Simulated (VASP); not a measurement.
# NaHf (Pmma) in VASP: single point with PBE

Aim: the single point of NaHf with PBE.

Program: VASP 6.6.1. These are calculated values, not measurements. Logs are shortened: lines on timing, memory, paths and dates and some standing lists are left out, and cuts for length are marked.

## Step 1: The cell of the first run

Symmetry: Pmma, No. 51, orthorhombic system. The conventional cell has a = 5.355 Å, b = 2.890 Å, c = 6.723 Å, α = 90.00°, β = 90.00°, γ = 90.00°. Within 3.9 Å of Na (site symmetry mm2) lie 4 Na at 2.89 to 3.18 Å and 8 Hf at 3.44 to 3.88 Å. Hf (site symmetry mm2) has 4 Hf at 2.89 to 2.95 Å and 8 Na at 3.44 to 3.88 Å within 3.9 Å.

## Step 2: Single point, PBE

INCAR reads:

```
ALGO = Fast ; EDIFF = 1E-6
ENCUT = 520 ; GGA = PE
ISIF = 2 ; ISMEAR = 0
LASPH = True ; LCHARG = False
LREAL = False ; LWAVE = False
NBANDS = 25 ; NELM = 80
PREC = Accurate ; SIGMA = 0.1
```

KPOINTS reads:

```
k-points
0
Gamma
  10 16 8
```

POSCAR reads:

```
NaHf
1.0
    5.3550934440      0.0000000000      0.0000000000
    0.0000000000      2.8901919908      0.0000000000
    0.0000000000      0.0000000000      6.7234323659
Na Hf
2 2
Direct
    0.7500000000      0.0000000000      0.6276963794
    0.2500000000      0.0000000000      0.3723036206
    0.7500000000      0.5000000000      0.0921313366
    0.2500000000      0.5000000000      0.9078686634
```

Potentials or basis: VASP PAW PBE potentials, release 64 (Na_pv, Hf_pv).

On the command line:

```bash
$ cat potpaw_PBE.64/Na_pv/POTCAR potpaw_PBE.64/Hf_pv/POTCAR > POTCAR
$ mpirun -np 1 vasp_std > vasp.out
```

OUTCAR:

```text
EDIFF = 1E-6
   ENCUT = 520
   GGA = PE
   ISIF = 2
   ISMEAR = 0
   LASPH = True
   LREAL = False
   NELM = 80
   PREC = Accurate

 ion  position               nearest neighbor table
   1  0.750  0.000  0.628-
   2  0.250  0.000  0.372-
   3  0.750  0.500  0.092-   4 2.95   4 2.95
   4  0.250  0.500  0.908-   3 2.95   3 2.95

  LATTYP: Found a simple orthorhombic cell.
 ALAT       =     2.8901919908
 B/A-ratio  =     1.8528504200
 C/A-ratio  =     2.3262926433

  Lattice vectors:

 A1 = (   0.0000000000,  -2.8901919908,   0.0000000000)
 A2 = (   5.3550934440,   0.0000000000,   0.0000000000)
 A3 = (   0.0000000000,   0.0000000000,   6.7234323659)

Analysis of symmetry for initial positions (statically):
=====================================================================
 Subroutine PRICEL returns:
 Original cell was already a primitive cell.

 Routine SETGRP: Setting up the symmetry group for a
 simple orthorhombic supercell.

 Subroutine GETGRP returns: Found  8 space group operations
 (whereof  4 operations were pure point group operations)
 out of a pool of  8 trial point group operations.

The static configuration has the point symmetry C_2h.
 The point group associated with its full space group is D_2h.

Analysis of symmetry for dynamics (positions and initial velocities):
=====================================================================
 Subroutine PRICEL returns:
 Original cell was already a primitive cell.

 Routine SETGRP: Setting up the symmetry group for a
 simple orthorhombic supercell.

 Subroutine GETGRP returns: Found  8 space group operations
 (whereof  4 operations were pure point group operations)
 out of a pool of  8 trial point group operations.

The dynamic configuration has the point symmetry C_2h.
 The point group associated with its full space group is D_2h.

 Subroutine INISYM returns: Found  8 space group operations
 (whereof  4 operations are pure point group operations),
 and found     1 'primitive' translations

----------------------------------------------------------------------------------------

                                     Primitive cell

  volume of cell :     104.0602

  direct lattice vectors                    reciprocal lattice vectors
     5.355093444  0.000000000  0.000000000     0.186738105  0.000000000  0.000000000
     0.000000000  2.890191991  0.000000000     0.000000000  0.345997776  0.000000000
     0.000000000  0.000000000  6.723432366     0.000000000  0.000000000  0.148733555

  length of vectors
     5.355093444  2.890191991  6.723432366     0.186738105  0.345997776  0.148733555

  position of ions in fractional coordinates (direct lattice)
     0.750000000  0.000000000  0.627696379
     0.250000000  0.000000000  0.372303621
     0.750000000  0.500000000  0.092131337
     0.250000000  0.500000000  0.907868663

  ion indices of the primitive-cell ions
   primitive index   ion index
                 1           1
                 2           2
                 3           3
                 4           4

----------------------------------------------------------------------------------------

 KPOINTS: k-points

Automatic generation of k-mesh.
 Grid dimensions read from file:
 generate k-points for:   10   16    8

 Generating k-lattice:

  Cartesian coordinates                     Fractional coordinates (reciprocal lattice)
     0.018673810  0.000000000  0.000000000     0.100000000  0.000000000  0.000000000
     0.000000000  0.021624861  0.000000000     0.000000000  0.062500000  0.000000000
     0.000000000  0.000000000  0.018591694     0.000000000  0.000000000  0.125000000

  Length of vectors
     0.018673810  0.021624861  0.018591694

  Shift w.r.t. Gamma in fractional coordinates (k-lattice)
     0.000000000  0.000000000  0.000000000

 Subroutine IBZKPT returns following result:
 ===========================================

 Found    270 irreducible k-points:

 Following reciprocal coordinates:
            Coordinates               Weight
  0.000000  0.000000  0.000000      1.000000
  0.100000  0.000000  0.000000      2.000000
  0.200000  0.000000  0.000000      2.000000
  0.300000  0.000000  0.000000      2.000000
  0.400000  0.000000  0.000000      2.000000
  0.500000  0.000000  0.000000      1.000000
[... 16 lines left out ...]
  0.400000  0.187500  0.000000      4.000000
  0.500000  0.187500  0.000000      2.000000
 [... further k-points ...]
   k-points           NKPTS =    270   k-points in BZ     NKDIM =    270   number of bands    NBANDS=     25
   number of dos      NEDOS =    301   number of ions     NIONS =      4
   total plane-waves  NPLWV =  48000
   dimension x,y,z NGX =    40 NGY =   24 NGZ =   50
   dimension x,y,z NGXF=    80 NGYF=   48 NGZF=  100
   ions per type =               2   2
   NGX,Y,Z   is equivalent  to a cutoff of  12.42, 13.80, 12.36 a.u.
   NGXF,Y,Z  is equivalent  to a cutoff of  24.84, 27.61, 24.73 a.u.
 SYSTEM =  unknown system
   PREC   = accura    normal or accurate (medium, high low for compatibility)
   ISTART =      0    job   : 0-new  1-cont  2-samecut
   ICHARG =      2    charge: 1-file 2-atom 10-const
   ISPIN  =      1    spin polarized calculation?
   LNONCOLLINEAR =      F non collinear calculations
   LSORBIT =      F    spin-orbit coupling
   LASPH  =      T    aspherical Exc in radial PAW
   ENCUT  =  520.0 eV  38.22 Ry    6.18 a.u.   9.96  5.37 12.50*2*pi/ulx,y,z
   NELM   =     80;   NELMIN=  2; NELMDL= -5     # of ELM steps
   EDIFF  = 0.1E-05   stopping-criterion for ELM
   LREAL  =      F    real-space projection
   EDIFFG = 0.1E-04   stopping-criterion for IOM
   NSW    =      0    number of steps for IOM
   IBRION =     -1    ionic relax: 0-MD 1-quasi-New 2-CG
   NFREE  =      0    steps in history (QN), initial steepest desc. (CG)
   ISIF   =      2    stress and relaxation
   ISYM   =      2    0-nonsym 1-usesym 2-fastsym
   POTIM  = 0.5000    time-step for ionic-motion
   TEBEG  =    0.0;   TEEND  =   0.0 temperature during run
   PSTRESS=    0.0 pullay stress
   NELECT =      34.0000    total number of electrons
   NUPDOWN=      -1.0000    fix difference up-down
   EMIN   =  10.00;   EMAX   =-10.00  energy-range for DOS
   EFERMI =   0.00;   METHOD = LEGACY
   ISMEAR =     0;   SIGMA  =   0.10  broadening in eV -4-tet -1-fermi 0-gaus
   EFERMI_NEDOS =   21; number of points for ismear=-14 and -15
   IALGO  =     68    algorithm
   IMIX   =      4    mixing-type and parameters
     AMIX     =   0.40;   BMIX     =  1.00
     AMIX_MAG =   1.60;   BMIX_MAG =  1.00
  volume/ion in A,a.u.               =      26.02       175.56
  Fermi-wavevector in a.u.,A,eV,Ry     =   1.127560  2.130779 17.298323  1.271391
  Thomas-Fermi vector in A             =   2.264246
   LORBIT       =      0    0 simple, 1 ext, 2 COOP (PROOUT), +10 PAW based schemes
   GGA     = PE    functional components
   LHFCALC =     F    Hartree Fock is set to
   AEXX    =    0.0000 exact exchange contribution
   IVDW    =     0    specifies the selected vdW correction
   LEPSILON=     F    determine dielectric tensor
   LRPA    =     F    only Hartree local field effects (RPA)
 non-spin polarized calculation
 RMM-DIIS sequential band-by-band and
 Gauss-broadening in eV      SIGMA  =   0.10
  energy-cutoff  :      520.00
  volume of cell :      104.06
 maximum number of plane-waves:      2842
 NGX is ok and might be reduce to    40

 number of electron      33.9999989 magnetization

 Free energy of the ion-electron system (eV)
  ---------------------------------------------------
  ext. energy  EPLUGINS =         0.00000000
  ---------------------------------------------------
  free energy    TOTEN  =       -19.56241473 eV

  energy without entropy =      -19.53906684  energy(sigma->0) =      -19.55074079

 E-fermi :   2.3713     XC(G=0):  -9.0432

 val. band max:        2.3702570138   @ k =   0.2000   0.0000   0.1250
 cond. band min:       2.3729174623   @ k =   0.2000   0.1875   0.0000
 fundamental gap:      0.0026604485
 Fermi energy:         2.3713414163

 k-point     1 :       0.0000    0.0000    0.0000
  band No.  band energies     occupation
      1     -28.6593      2.00000
      2     -28.4874      2.00000
      3     -28.4217      2.00000
      4     -28.0149      2.00000
      5     -27.8149      2.00000
      6     -27.7455      2.00000
[... 17 lines left out ...]
     24       7.0252      0.00000
     25       7.0837      0.00000

 k-point     2 :       0.1000    0.0000    0.0000
  band No.  band energies     occupation
      1     -28.6554      2.00000
      2     -28.4918      2.00000
      3     -28.4117      2.00000
      4     -28.0250      2.00000
      5     -27.8132      2.00000
      6     -27.7472      2.00000
[... 17 lines left out ...]
     24       7.0109      0.00000
     25       7.2531      0.00000

 k-point     3 :       0.2000    0.0000    0.0000
  band No.  band energies     occupation
      1     -28.6440      2.00000
      2     -28.5045      2.00000
      3     -28.3828      2.00000
      4     -28.0541      2.00000
      5     -27.8083      2.00000
      6     -27.7521      2.00000
[... 17 lines left out ...]
     24       6.9555      0.00000
     25       7.1917      0.00000

 k-point     4 :       0.3000    0.0000    0.0000
  band No.  band energies     occupation
      1     -28.6258      2.00000
      2     -28.5242      2.00000
      3     -28.3378      2.00000
      4     -28.0992      2.00000
      5     -27.8007      2.00000
      6     -27.7599      2.00000
[... 17 lines left out ...]
     24       6.7476      0.00000
     25       7.0119      0.00000
[... 477 lines left out ...]
 k-point    22 :       0.3000    0.1875    0.0000
  band No.  band energies     occupation
      1     -28.5892      2.00000
      2     -28.4904      2.00000
      3     -28.3064      2.00000
      4     -28.1087      2.00000
      5     -28.0687      2.00000
      6     -28.0587      2.00000
[... 17 lines left out ...]
     24       5.7561      0.00000
     25       6.1867      0.00000

 k-point    23 :       0.4000    0.1875    0.0000
  band No.  band energies     occupation
      1     -28.5663      2.00000
      2     -28.5143      2.00000
      3     -28.2506      2.00000
      4     -28.1286      2.00000
      5     -28.0935      2.00000
      6     -28.0700      2.00000
[... 17 lines left out ...]
     24       5.6884      0.00000
     25       6.3173      0.00000

 k-point    24 :       0.5000    0.1875    0.0000
  band No.  band energies     occupation
      1     -28.5405      2.00000
      2     -28.5405      2.00000
      3     -28.1891      2.00000
      4     -28.1891      2.00000
      5     -28.0823      2.00000
      6     -28.0823      2.00000
[... 17 lines left out ...]
     24       5.7869      0.00000
     25       6.1516      0.00000

 [... further k-points ...]

------------------------ aborting loop because EDIFF is reached ----------------------------------------

  FORCE on cell =-STRESS in cart. coord.  units (eV):
  Direction    XX          YY          ZZ          XY          YZ          ZX
  --------------------------------------------------------------------------------------
  -------------------------------------------------------------------------------------
  Total       -0.1245173     -0.1008357     -0.0355849      0.0000000      0.0000000     -0.0000000
  in kB       -1.9171478     -1.5525300     -0.5478883      0.0000000      0.0000000     -0.0000000
  external PRESSURE =      -1.3391887 kB  Pullay stress =       0.0000000 kB

 VOLUME and BASIS-vectors are now :
 -----------------------------------------------------------------------------
  energy-cutoff  :      520.00
  volume of cell :      104.06
      direct lattice vectors                 reciprocal lattice vectors
     5.355093444  0.000000000  0.000000000     0.186738105  0.000000000  0.000000000
     0.000000000  2.890191991  0.000000000     0.000000000  0.345997776  0.000000000
     0.000000000  0.000000000  6.723432366     0.000000000  0.000000000  0.148733555

 POSITION                                       TOTAL-FORCE (eV/Angst)
 -----------------------------------------------------------------------------------
      4.01632      0.00000      4.22027         0.000000      0.000000     -0.003175
      1.33877      0.00000      2.50316         0.000000     -0.000000      0.003175
      4.01632      1.44510      0.61944         0.000000     -0.000000     -0.015510
      1.33877      1.44510      6.10399        -0.000000      0.000000      0.015510
 -----------------------------------------------------------------------------------
    total drift:                               -0.000000      0.000000      0.000000

  FREE ENERGIE OF THE ION-ELECTRON SYSTEM (eV)
  ---------------------------------------------------
  free  energy   TOTEN  =       -19.5624147325 eV

  energy  without entropy=      -19.5390668442  energy(sigma->0) =      -19.55074079
```

Wall time 9.8 min (1 thread of Intel Xeon Platinum 8259CL at 2.50GHz (Skylake/Cascade Lake), shared host); peak memory 0.66 GiB.

Results:

```yaml
Free_energy: -19.5624 eV
Pressure: -0.1 GPa
Largest_force: 0.016 eV/Å
Band_gap_on_the_k_mesh: zero (bands 17 and 18 overlap by 1.59 eV)
```

Forces in eV/Å, atoms in the order of the input:
```
Na   0.000  0.000 -0.003
Na   0.000  0.000  0.003
Hf   0.000  0.000 -0.016
Hf   0.000  0.000  0.016
```

Stress tensor (GPa, compression positive):
```
-0.19  0.00  0.00
 0.00 -0.16  0.00
 0.00  0.00 -0.05
```

Levels at points of the mesh, in eV from the Fermi level:
| k point | band 14 | band 15 | band 16 | band 17 | band 18 | band 19 | band 20 | band 21 |
| --- | --- | --- | --- | --- | --- | --- | --- | --- |
| (0.00, 0.00, 0.00) | -2.08 | -1.82 | -1.37 | -0.78 | 0.25 | 0.45 | 0.56 | 0.91 |
| (0.50, 0.00, 0.00) | -4.02 | -1.73 | -1.73 | -0.61 | -0.61 | 0.28 | 0.28 | 2.64 |
| (0.00, 0.50, 0.00) | -1.78 | -0.87 | -0.59 | 0.49 | 0.98 | 1.50 | 1.85 | 1.88 |
| (0.50, 0.50, 0.00) | -1.71 | -0.07 | -0.07 | 0.10 | 0.10 | 0.40 | 0.40 | 4.00 |
| (0.00, 0.00, 0.50) | -3.25 | -1.53 | -1.06 | -0.47 | -0.21 | 0.46 | 0.62 | 1.93 |
| (0.50, 0.00, 0.50) | -3.82 | -1.98 | -1.98 | -0.49 | -0.49 | -0.34 | -0.34 | 3.73 |
| (0.00, 0.50, 0.50) | -1.59 | -1.17 | -0.59 | 0.92 | 1.09 | 1.18 | 1.79 | 1.86 |
| (0.50, 0.50, 0.50) | -1.76 | -0.14 | -0.14 | 0.18 | 0.18 | 0.89 | 0.89 | 2.36 |

Caveat: spin-orbit coupling is left out, which moves the levels of the heavy elements.
